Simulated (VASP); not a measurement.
A run of VASP 6.6.1 is set up as follows.

File INCAR:

```
SYSTEM = AlFe
ALGO     = Normal         ! electronic algorithm
EDIFF    = 1E-7           ! SCF threshold, eV
ENCUT    = 520            ! plane-wave cutoff, eV
GGA      = PE             ! functional
ISIF     = 2              ! what is computed and relaxed
ISMEAR   = -1             ! smearing method
ISPIN    = 2              ! spin polarisation
LASPH    = .True.         ! aspherical terms in the spheres
LCHARG   = .False.        ! write CHGCAR
LMAXMIX  = 4              ! l up to which the mixer works
LORBIT   = 11             ! projections on sites
LREAL    = .False.        ! projectors in reciprocal space
LWAVE    = .False.        ! write WAVECAR
MAGMOM   = 0 0 3 3        ! initial moments
NBANDS   = 23             ! bands
NELM     = 150            ! most SCF steps
PREC     = Accurate       ! precision mode
SIGMA    = 0.1            ! smearing width, eV
```

File KPOINTS:

```
k-points
0
Gamma
  10 10 5
  0 0 0
```

Contents of POSCAR:

```
AlFe
1.0
    2.9100000000      0.0000000000      0.0000000000
    0.0000000000      2.9100000000      0.0000000000
    0.0000000000      0.0000000000      5.8200000000
Al Fe
2 2
Direct
    0.0000000000      0.0000000000      0.0000000000
    0.0000000000      0.0000000000      0.5000000000
    0.5000000000      0.5000000000      0.2500000000
    0.5000000000      0.5000000000      0.7500000000
```

Potentials or basis: VASP PAW PBE potentials, release 64 (Al, Fe).

Launch:

```bash
$ cat potpaw_PBE.64/Al/POTCAR potpaw_PBE.64/Fe/POTCAR > POTCAR
$ mpirun -np 1 vasp_std > vasp.out
```

Question: Predict the pressure.

Answer: -5.7 GPa.

Question: Estimate the site moments.

Answer: Al -0.03; Fe +0.79 μB.

Question: Predict the net moment.

Answer: 1.49 μB per cell.

Caveat: the cell stands under tension.

Cost: the PBE single point behind this (4 atoms in its input) needed 1.8 min (wall time) on one MPI rank of Intel Xeon 8481C. The host was shared, so the time is rough.
